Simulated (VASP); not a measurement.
Set up this calculation in VASP 6.6.1, as the native input.

```yaml
Task: single point
Functional: PBE
Dispersion: D3(BJ)
Potentials_or_basis: VASP PAW PBE potentials, release 64 (Pt, Se)
Cutoff: 400 eV
k_mesh: 15 × 15 × 1
Occupations: gaussian, width 0.1 eV
Spin: no spin polarisation
Dipole_correction: yes
Further_INCAR_settings: ALGO = Normal; EDIFF = 1e-06; NBANDS = 18; NELMDL = -8
```

The structure of PtSe2 lies in POSCAR:

```
PtSe2
1.0
    3.4230000000      0.0000000000      0.0000000000
   -1.7115000000      2.9644049572      0.0000000000
    0.0000000000      0.0000000000     32.0000000000
Pt Se
1 2
Direct
    0.0000000000      0.0000000000      0.5000000000
    0.3333333333      0.6666666667      0.5454687500
    0.3333333333      0.6666666667      0.4545312500
```

These files were run (other wordings do the same):

INCAR

```
SYSTEM = PtSe2
PREC = Accurate
ENCUT = 400
EDIFF = 1E-6
ISMEAR = 0
SIGMA = 0.1
LREAL = .False.
LASPH = .True.
NELM = 120
ALGO = Normal
ISIF = 2
LWAVE = .False.
LCHARG = .True.
LDIPOL = .True.
IDIPOL = 3
DIPOL = 0.5 0.5 0.500
GGA = PE
IVDW = 12
LELF = .True.
LVHAR = .True.
LVACPOTAV = .True.
NBANDS = 18
GGA_COMPAT = .False.
NELMDL = -8
```

KPOINTS

```
regular mesh
0
Gamma
  15 15 1
  0 0 0
```

Potentials or basis: VASP PAW PBE potentials, release 64 (Pt, Se).

Launch:

```bash
$ cat potpaw_PBE.64/Pt/POTCAR potpaw_PBE.64/Se/POTCAR > POTCAR
$ mpirun -np 1 vasp_std > vasp.out
```

Results of the run:

```
Largest force              : 1.935 eV/Å
Band gap on the k mesh     : zero (bands 11 and 12 overlap by 1.16 eV)
Dispersion energy per atom : -0.343 eV
```

Caveat: spin-orbit coupling is left out, which moves the levels of the heavy elements.

Run time: 2.7 min on 1 thread of Intel Xeon 8481C (shared host), peak memory 0.4 GiB.
